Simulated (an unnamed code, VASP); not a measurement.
Two plane-wave programs on SnSe2

The input INCAR:

```
SYSTEM = SnSe2
PREC = Accurate
ENCUT = 520
EDIFF = 1E-7
ISMEAR = -1
SIGMA = 0.02
LREAL = .FALSE.
LASPH = .TRUE.
NELM = 80
ALGO = Normal
ISIF = 2
LWAVE = .FALSE.
LCHARG = .TRUE.
LDIPOL = .TRUE.
IDIPOL = 3
DIPOL = 0.5 0.5 0.299
GGA = PE
LELF = .TRUE.
LVHAR = .TRUE.
LVACPOTAV = .TRUE.
NBANDS = 20
```

Contents of KPOINTS:

```
regular mesh
0
G
  12 12 1
  0 0 0
```

Contents of POSCAR:

```
SnSe2
1.0
    3.7584894538      0.0000000000      0.0000000000
   -1.8792447269      3.2549473468      0.0000000000
    0.0000000000      0.0000000000     30.0650267632
Sn Se
1 2
Direct
    0.0000000000      0.0000000000      0.2993511388
    0.3333333333      0.6666666667      0.3524903192
    0.6666666667      0.3333333333      0.2462119584
```

Input for the unnamed code:

```yaml
crystal:
  lattice:
    - [3.7584894538, 0.0, 0.0]
    - [-1.8792447269, 3.2549473468, 0.0]
    - [0.0, 0.0, 30.0650267632]
  atoms:
    - { symbol: Sn, position: [0.0, 0.0, 0.2993511388] }
    - { symbol: Se, position: [0.3333333333, 0.6666666667, 0.3524903192] }
    - { symbol: Se, position: [0.6666666667, 0.3333333333, 0.2462119584] }
  periodic: [true, true, false]
kpoints:
  mp_grid: { grid: [12, 12, 1] }
  band_path:
    path:
      - [0.0, 0.0, 0.0]
      - [0.5, 0.0, 0.0]
      - [0.3333333333, 0.3333333333, 0.0]
      - [0.0, 0.114583, 0.0]
      - [0.0, 0.5, 0.0]
    npoints: 1
hamiltonian:
  xc: pbe
scf:
  occupations: { method: fermi_dirac, width: 0.02 }
  n_extra_bands: 4
output:
  forces: true
  stress: true
  eigenvalues: true
```

Change from the starting cell: hydrostatic strain -2.0%.

Alike in both runs: task single point; functional PBE; k mesh 12 × 12 × 1; occupations fermi-dirac, width 0.02 eV; no spin polarisation.

|  | VASP | unnamed code |
| --- | --- | --- |
| version | VASP 6.6.1 | unnamed code |
| potentials or method | VASP PAW PBE potentials, release 64 (Sn_d, Se) | plane waves, PAW |
| plane-wave cutoff (eV) | 520 | 420 |
| valence electrons in the cell | 26 | 46 |

|  | VASP | unnamed code | unnamed code less VASP |
| --- | --- | --- | --- |
| gap on the k mesh at the Fermi level (eV) | 0.76 | 0.77 | +0.003 |
| rms of the force components (eV/Å) | 0.164 | 0.157 | -0.0077 |

Atom by atom the forces differ by 0.008 eV/Å (rms over components). VASP's potentials hold 26 valence electrons a cell and the unnamed code's 46, so a difference there can come from the potentials and not from the codes.

Time and hardware:

- unnamed code: 5.2 s of wall time on 2 threads of an AMD EPYC 7R13 (Zen 3), started by `dft run input.yaml --threads 2 --pin off --max-ram 20275MiB --backend cpu --events-out ev --progress --plain --runs-dir out`.

Each run was timed once on a host shared with other jobs, which can slow it. A run may also have computed things that aren't shown. The unnamed code was a development build. These times show the scale of the cost.
